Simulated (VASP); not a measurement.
# KNaICl (P4/mmm) in VASP: a series of runs

KNaICl is run at these levels: LDA; tasks: single point.

Program: VASP 6.6.1. These are calculated values, not measurements. Logs are shortened: lines on timing, memory, paths and dates and some standing lists are left out, and cuts for length are marked.

**1. The cell of the first run**

It takes space group P4/mmm (No. 123, tetragonal). The conventional cell has a = 4.242 Å, b = 4.242 Å, c = 6.382 Å, α = 90.00°, β = 90.00°, γ = 90.00°. Within 3.9 Å of K (site symmetry 4/mmm) lie 4 Cl at 3.00 Å and 2 I at 3.19 Å. Within 3.9 Å of Na (site symmetry 4/mmm) lie 4 I at 3.00 Å and 2 Cl at 3.19 Å. Within 3.9 Å of I (site symmetry 4/mmm) lie 4 Na at 3.00 Å and 2 K at 3.19 Å. Cl (site symmetry 4/mmm) has 4 K at 3.00 Å and 2 Na at 3.19 Å within 3.9 Å.

**2. Single point, LDA (28.71 Å³/atom)**

INCAR

```
PREC = Accurate ; ENCUT = 500
EDIFF = 1E-6 ; ISMEAR = 0
SIGMA = 0.05 ; LREAL = False
LASPH = True ; NELM = 120
ALGO = Normal ; ISIF = 2
LWAVE = False ; LCHARG = True
GGA = CA ; LELF = True
LVHAR = True ; NBANDS = 23
GGA_COMPAT = False
```

KPOINTS

```
regular mesh
0
Gamma
  6 6 4
```

POSCAR

```
KNaICl
1.0
    4.2422128176      0.0000000000      0.0000000000
    0.0000000000      4.2422128176      0.0000000000
    0.0000000000      0.0000000000      6.3817315724
K Na I Cl
1 1 1 1
Direct
    0.5000000000      0.5000000000      0.5000000000
    0.0000000000      0.0000000000      0.0000000000
    0.5000000000      0.5000000000      0.0000000000
    0.0000000000      0.0000000000      0.5000000000
```

Potentials or basis: VASP PAW LDA potentials, release 64 (K_sv, Na_pv, I, Cl).

On the command line:

```console
> cat potpaw_LDA.64/K_sv/POTCAR potpaw_LDA.64/Na_pv/POTCAR potpaw_LDA.64/I/POTCAR potpaw_LDA.64/Cl/POTCAR > POTCAR
> mpirun -np 1 vasp_std > vasp.out
```

OUTCAR:

```text
PREC = Accurate
   ENCUT = 500
   EDIFF = 1E-6
   ISMEAR = 0
   LREAL = False
   LASPH = True
   NELM = 120
   ISIF = 2
   GGA = CA

 ion  position               nearest neighbor table
   1  0.500  0.500  0.500-   4 3.00   4 3.00   4 3.00   4 3.00   3 3.19   3 3.19
   2  0.000  0.000  0.000-   3 3.00   3 3.00   3 3.00   3 3.00
   3  0.500  0.500  0.000-   2 3.00   2 3.00   2 3.00   2 3.00   1 3.19   1 3.19
   4  0.000  0.000  0.500-   1 3.00   1 3.00   1 3.00   1 3.00

  LATTYP: Found a simple tetragonal cell.
 ALAT       =     4.2422128176
 C/A-ratio  =     1.5043402693

  Lattice vectors:

 A1 = (   4.2422128176,   0.0000000000,   0.0000000000)
 A2 = (   0.0000000000,   4.2422128176,   0.0000000000)
 A3 = (   0.0000000000,   0.0000000000,   6.3817315724)

Analysis of symmetry for initial positions (statically):
=====================================================================
 Subroutine PRICEL returns:
 Original cell was already a primitive cell.

 Routine SETGRP: Setting up the symmetry group for a
 simple tetragonal supercell.

 Subroutine GETGRP returns: Found 16 space group operations
 (whereof 16 operations were pure point group operations)
 out of a pool of 16 trial point group operations.

The static configuration has the point symmetry D_4h.

Analysis of symmetry for dynamics (positions and initial velocities):
=====================================================================
 Subroutine PRICEL returns:
 Original cell was already a primitive cell.

 Routine SETGRP: Setting up the symmetry group for a
 simple tetragonal supercell.

 Subroutine GETGRP returns: Found 16 space group operations
 (whereof 16 operations were pure point group operations)
 out of a pool of 16 trial point group operations.

The dynamic configuration has the point symmetry D_4h.

 Subroutine INISYM returns: Found 16 space group operations
 (whereof 16 operations are pure point group operations),
 and found     1 'primitive' translations

----------------------------------------------------------------------------------------

                                     Primitive cell

  volume of cell :     114.8480

  direct lattice vectors                    reciprocal lattice vectors
     4.242212818  0.000000000  0.000000000     0.235726033  0.000000000  0.000000000
     0.000000000  4.242212818  0.000000000     0.000000000  0.235726033  0.000000000
     0.000000000  0.000000000  6.381731572     0.000000000  0.000000000  0.156697283

  length of vectors
     4.242212818  4.242212818  6.381731572     0.235726033  0.235726033  0.156697283

  position of ions in fractional coordinates (direct lattice)
     0.500000000  0.500000000  0.500000000
     0.000000000  0.000000000  0.000000000
     0.500000000  0.500000000  0.000000000
     0.000000000  0.000000000  0.500000000

  ion indices of the primitive-cell ions
   primitive index   ion index
                 1           1
                 2           2
                 3           3
                 4           4

----------------------------------------------------------------------------------------

 KPOINTS: regular mesh

Automatic generation of k-mesh.
 Grid dimensions read from file:
 generate k-points for:    6    6    4

 Generating k-lattice:

  Cartesian coordinates                     Fractional coordinates (reciprocal lattice)
     0.039287672  0.000000000  0.000000000     0.166666667  0.000000000  0.000000000
     0.000000000  0.039287672  0.000000000     0.000000000  0.166666667  0.000000000
     0.000000000  0.000000000  0.039174321     0.000000000  0.000000000  0.250000000

  Length of vectors
     0.039287672  0.039287672  0.039174321

  Shift w.r.t. Gamma in fractional coordinates (k-lattice)
     0.000000000  0.000000000  0.000000000

 Subroutine IBZKPT returns following result:
 ===========================================

 Found     30 irreducible k-points:

 Following reciprocal coordinates:
            Coordinates               Weight
  0.000000  0.000000  0.000000      1.000000
  0.166667  0.000000  0.000000      4.000000
  0.333333  0.000000  0.000000      4.000000
  0.500000  0.000000  0.000000      2.000000
  0.166667  0.166667  0.000000      4.000000
  0.333333  0.166667  0.000000      8.000000
[... 16 lines left out ...]
  0.333333  0.000000  0.500000      4.000000
  0.500000  0.000000  0.500000      2.000000
 [... further k-points ...]
   k-points           NKPTS =     30   k-points in BZ     NKDIM =     30   number of bands    NBANDS=     23
   number of dos      NEDOS =    301   number of ions     NIONS =      4
   total plane-waves  NPLWV =  49152
   dimension x,y,z NGX =    32 NGY =   32 NGZ =   48
   dimension x,y,z NGXF=    64 NGYF=   64 NGZF=   96
   ions per type =               1   1   1   1
   NGX,Y,Z   is equivalent  to a cutoff of  12.54, 12.54, 12.50 a.u.
   NGXF,Y,Z  is equivalent  to a cutoff of  25.08, 25.08, 25.01 a.u.
 SYSTEM =  unknown system
   PREC   = accura    normal or accurate (medium, high low for compatibility)
   ISTART =      0    job   : 0-new  1-cont  2-samecut
   ICHARG =      2    charge: 1-file 2-atom 10-const
   ISPIN  =      1    spin polarized calculation?
   LNONCOLLINEAR =      F non collinear calculations
   LSORBIT =      F    spin-orbit coupling
   LASPH  =      T    aspherical Exc in radial PAW
   ENCUT  =  500.0 eV  36.75 Ry    6.06 a.u.   7.73  7.73 11.64*2*pi/ulx,y,z
   NELM   =    120;   NELMIN=  2; NELMDL= -5     # of ELM steps
   EDIFF  = 0.1E-05   stopping-criterion for ELM
   LREAL  =      F    real-space projection
   EDIFFG = 0.1E-04   stopping-criterion for IOM
   NSW    =      0    number of steps for IOM
   IBRION =     -1    ionic relax: 0-MD 1-quasi-New 2-CG
   NFREE  =      0    steps in history (QN), initial steepest desc. (CG)
   ISIF   =      2    stress and relaxation
   ISYM   =      2    0-nonsym 1-usesym 2-fastsym
   POTIM  = 0.5000    time-step for ionic-motion
   TEBEG  =    0.0;   TEEND  =   0.0 temperature during run
   PSTRESS=    0.0 pullay stress
   NELECT =      30.0000    total number of electrons
   NUPDOWN=      -1.0000    fix difference up-down
   EMIN   =  10.00;   EMAX   =-10.00  energy-range for DOS
   EFERMI =   0.00;   METHOD = LEGACY
   ISMEAR =     0;   SIGMA  =   0.05  broadening in eV -4-tet -1-fermi 0-gaus
   EFERMI_NEDOS =   21; number of points for ismear=-14 and -15
   IALGO  =     38    algorithm
   IMIX   =      4    mixing-type and parameters
     AMIX     =   0.40;   BMIX     =  1.00
     AMIX_MAG =   1.60;   BMIX_MAG =  1.00
  volume/ion in A,a.u.               =      28.71       193.76
  Fermi-wavevector in a.u.,A,eV,Ry     =   1.046504  1.977605 14.900693  1.095170
  Thomas-Fermi vector in A             =   2.181345
   LORBIT       =      0    0 simple, 1 ext, 2 COOP (PROOUT), +10 PAW based schemes
   GGA     = CA    functional components
   LHFCALC =     F    Hartree Fock is set to
   AEXX    =    0.0000 exact exchange contribution
   IVDW    =     0    specifies the selected vdW correction
   LEPSILON=     F    determine dielectric tensor
   LRPA    =     F    only Hartree local field effects (RPA)
 non-spin polarized calculation
 Gauss-broadening in eV      SIGMA  =   0.05
  energy-cutoff  :      500.00
  volume of cell :      114.85
 maximum number of plane-waves:      2936
 NGX is ok and might be reduce to    32

 number of electron      29.9999986 magnetization

 Free energy of the ion-electron system (eV)
  ---------------------------------------------------
  ext. energy  EPLUGINS =         0.00000000
  ---------------------------------------------------
  free energy    TOTEN  =       -13.20180350 eV

  energy without entropy =      -13.20180350  energy(sigma->0) =      -13.20180350

 E-fermi :   0.5053     XC(G=0):  -8.6083

 val. band max:        0.1863419458   @ k =   0.5000   0.0000   0.0000
 cond. band min:       4.3483562679   @ k =   0.0000   0.0000   0.0000
 fundamental gap:      4.1620143221
 Fermi energy:         0.5053300739

 k-point     1 :       0.0000    0.0000    0.0000
  band No.  band energies     occupation
      1     -26.9542      2.00000
      2     -21.8170      2.00000
      3     -21.8170      2.00000
      4     -21.7950      2.00000
      5     -12.4007      2.00000
      6     -10.8853      2.00000
[... 15 lines left out ...]
     22       8.6931      0.00000
     23       9.2052      0.00000

 k-point     2 :       0.1667    0.0000    0.0000
  band No.  band energies     occupation
      1     -26.9521      2.00000
      2     -21.8194      2.00000
      3     -21.8165      2.00000
      4     -21.7949      2.00000
      5     -12.4695      2.00000
      6     -10.8803      2.00000
[... 15 lines left out ...]
     22       8.9405      0.00000
     23       9.5003      0.00000

 k-point     3 :       0.3333    0.0000    0.0000
  band No.  band energies     occupation
      1     -26.9478      2.00000
      2     -21.8240      2.00000
      3     -21.8156      2.00000
      4     -21.7946      2.00000
      5     -12.5931      2.00000
      6     -10.8702      2.00000
[... 15 lines left out ...]
     22       9.1719      0.00000
     23       9.2491      0.00000
[... 495 lines left out ...]
 k-point    23 :       0.3333    0.0000    0.5000
  band No.  band energies     occupation
      1     -26.9477      2.00000
      2     -21.8241      2.00000
      3     -21.8156      2.00000
      4     -21.7948      2.00000
      5     -12.5876      2.00000
      6     -11.3121      2.00000
[... 15 lines left out ...]
     22       9.4598      0.00000
     23       9.7887      0.00000

 k-point    24 :       0.5000    0.0000    0.5000
  band No.  band energies     occupation
      1     -26.9456      2.00000
      2     -21.8264      2.00000
      3     -21.8152      2.00000
      4     -21.7947      2.00000
      5     -12.6455      2.00000
      6     -11.2823      2.00000
[... 15 lines left out ...]
     22       9.9109      0.00000
     23       9.9602      0.00000

 [... further k-points ...]

------------------------ aborting loop because EDIFF is reached ----------------------------------------

  FORCE on cell =-STRESS in cart. coord.  units (eV):
  Direction    XX          YY          ZZ          XY          YZ          ZX
  --------------------------------------------------------------------------------------
  -------------------------------------------------------------------------------------
  Total        1.0720214      1.0720214      0.8429906      0.0000000      0.0000000      0.0000000
  in kB       14.9551438     14.9551438     11.7600693      0.0000000      0.0000000      0.0000000
  external PRESSURE =      13.8901189 kB  Pullay stress =       0.0000000 kB

 VOLUME and BASIS-vectors are now :
 -----------------------------------------------------------------------------
  energy-cutoff  :      500.00
  volume of cell :      114.85
      direct lattice vectors                 reciprocal lattice vectors
     4.242212818  0.000000000  0.000000000     0.235726033  0.000000000  0.000000000
     0.000000000  4.242212818  0.000000000     0.000000000  0.235726033  0.000000000
     0.000000000  0.000000000  6.381731572     0.000000000  0.000000000  0.156697283

 POSITION                                       TOTAL-FORCE (eV/Angst)
 -----------------------------------------------------------------------------------
      2.12111      2.12111      3.19087         0.000000      0.000000      0.000000
      0.00000      0.00000      0.00000         0.000000      0.000000      0.000000
      2.12111      2.12111      0.00000         0.000000      0.000000      0.000000
      0.00000      0.00000      3.19087         0.000000      0.000000      0.000000
 -----------------------------------------------------------------------------------
    total drift:                                0.000000     -0.000000     -0.000000

  FREE ENERGIE OF THE ION-ELECTRON SYSTEM (eV)
  ---------------------------------------------------
  free  energy   TOTEN  =       -13.2018034963 eV

  energy  without entropy=      -13.2018034963  energy(sigma->0) =      -13.20180350
```

Wall time 1.9 min (1 thread of Intel Xeon 8481C, shared host); peak memory 0.23 GiB.

Results:

| Quantity | Value |
| --- | --- |
| Free energy | -13.2018 eV |
| Pressure | 1.4 GPa |
| Band gap on the k mesh | 4.16 eV (least direct gap 4.21 eV) |

Stress tensor (GPa, compression positive):
```
1.50 0.00 0.00
0.00 1.50 0.00
0.00 0.00 1.18
```

Levels at points of the mesh, in eV from the valence-band top:
| k point | band 12 | band 13 | band 14 | band 15 | band 16 | band 17 | band 18 | band 19 |
| --- | --- | --- | --- | --- | --- | --- | --- | --- |
| (0.00, 0.00, 0.00) | -0.67 | -0.09 | -0.04 | -0.04 | 4.16 | 5.54 | 6.40 | 7.56 |
| (0.50, 0.00, 0.00) | -1.19 | -0.92 | -0.50 | 0.00 | 6.25 | 6.41 | 7.52 | 7.71 |
| (0.50, 0.50, 0.00) | -0.98 | -0.79 | -0.79 | -0.18 | 4.77 | 5.36 | 5.36 | 7.77 |
| (0.00, 0.00, 0.50) | -0.59 | -0.59 | -0.18 | -0.18 | 5.32 | 6.21 | 6.37 | 6.44 |
| (0.50, 0.00, 0.50) | -0.92 | -0.68 | -0.62 | -0.03 | 5.48 | 6.02 | 8.37 | 8.64 |
| (0.50, 0.50, 0.50) | -1.08 | -1.02 | -1.02 | -0.70 | 5.57 | 7.18 | 7.18 | 7.41 |

Caveat: spin-orbit coupling is left out, which moves the levels of the heavy elements.

**3. Single point, LDA (28.71 Å³/atom)**

INCAR

```
  PREC = Accurate
  ENCUT = 500
  EDIFF = 1E-6
  ISMEAR = 0
  SIGMA = 0.05
  LREAL = F
  LASPH = T
  NELM = 120
  ALGO = Normal
  ISIF = 2
  LWAVE = F
  LCHARG = F
  NBANDS = 23
  GGA_COMPAT = F
```

KPOINTS is that of step 2.

POSCAR

```
KNaICl
1.0
    4.1673306369      0.0000000000      0.0000000000
    0.0000000000      4.1673306369      0.0000000000
    0.0000000000      0.0000000000      6.6131369876
K Na I Cl
1 1 1 1
Direct
    0.5000000000      0.5000000000      0.5000000000
    0.0000000000      0.0000000000      0.0000000000
    0.5000000000      0.5000000000      0.0000000000
    0.0000000000      0.0000000000      0.5000000000
```

Potentials or basis: VASP PAW LDA potentials, release 64 (K_sv, Na_pv, I, Cl).

On the command line:

```console
> cat potpaw_LDA.64/K_sv/POTCAR potpaw_LDA.64/Na_pv/POTCAR potpaw_LDA.64/I/POTCAR potpaw_LDA.64/Cl/POTCAR > POTCAR
> mpirun -np 1 vasp_std > vasp.out
```

It took 77 s on 1 thread of Intel Xeon 8481C, shared host; peak memory 0.22 GiB.

It converged, with:

* Free energy: -13.1570 eV
* Pressure: 1.8 GPa
* Band gap on the k mesh: 4.15 eV (least direct gap 4.22 eV)

Stress tensor (GPa, compression positive):
```
 2.85  0.00  0.00
 0.00  2.85  0.00
 0.00  0.00 -0.29
```

Levels at points of the mesh, in eV from the valence-band top:
| k point | band 13 | band 14 | band 15 | band 16 | band 17 | band 18 |
| --- | --- | --- | --- | --- | --- | --- |
| (0.00, 0.00, 0.00) | -0.21 | -0.07 | -0.07 | 4.15 | 5.58 | 6.32 |
| (0.50, 0.00, 0.00) | -0.96 | -0.64 | 0.00 | 6.12 | 6.42 | 7.44 |
| (0.50, 0.50, 0.00) | -0.85 | -0.85 | -0.29 | 4.74 | 5.33 | 5.33 |
| (0.00, 0.00, 0.50) | -0.57 | -0.18 | -0.18 | 5.29 | 6.16 | 6.32 |
| (0.50, 0.00, 0.50) | -0.78 | -0.69 | -0.02 | 5.32 | 6.08 | 8.47 |
| (0.50, 0.50, 0.50) | -1.01 | -1.01 | -0.67 | 5.42 | 7.03 | 7.03 |

Caveat: spin-orbit coupling is left out, which moves the levels of the heavy elements.
